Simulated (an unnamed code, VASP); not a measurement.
## One calculation of NaH2, two programs

```
CELL_PARAMETERS angstrom
0.00000 4.83208 4.83208
2.41604 0.00000 2.41604
2.41604 2.41604 0.00000
ATOMIC_POSITIONS crystal
Na 0.00000 0.00000 0.00000
H 0.25000 0.50000 0.50000
H 0.75000 0.50000 0.50000
```

Alike in both runs: task relaxation of cell and atoms; functional PBE; k mesh 6 × 6 × 6; occupations gaussian, width 0.1 eV; no spin polarisation.

|  | VASP | unnamed code |
| --- | --- | --- |
| version | VASP 6.6.1 | unnamed code |
| potentials or method | VASP PAW PBE potentials, release 64 (Na_sv, H) | scalar-relativistic, plane waves, PAW |
| plane-wave cutoff (eV) | 1130 | 420 |
| valence electrons in the cell | 11 | 11 |

|  | VASP | unnamed code | unnamed code less VASP |
| --- | --- | --- | --- |
| gap on the k mesh at the Fermi level, each at its own relaxed structure (eV) | none | none | - |
| relaxed volume (Å³/atom) | 12.16 | 11.58 | -0.587 |
| relaxed length of the cell vector where the two differ most in proportion (Å) | 3.772 | 3.826 | +0.0547 |

A gap of «none» marks a metal or a gap that the smearing closes.

The k mesh is coarse, so the values compare programs but aren't converged. Noted on VASP's run: the volume moved by over 15 %.

Cost of the runs:

- unnamed code: 10 s of wall time on 2 threads of an Intel Xeon at 2.8 GHz (Skylake/Cascade Lake), started by `dft run input.yaml --threads 2 --pin off --max-ram 5120MiB --backend cpu --events-out ev --progress --plain --runs-dir out`.

Each run was timed once on a shared host, so it is rough. The unnamed code's time covers its whole relaxation, of 16 steps. The unnamed code was a development build. These times show the scale of the cost.
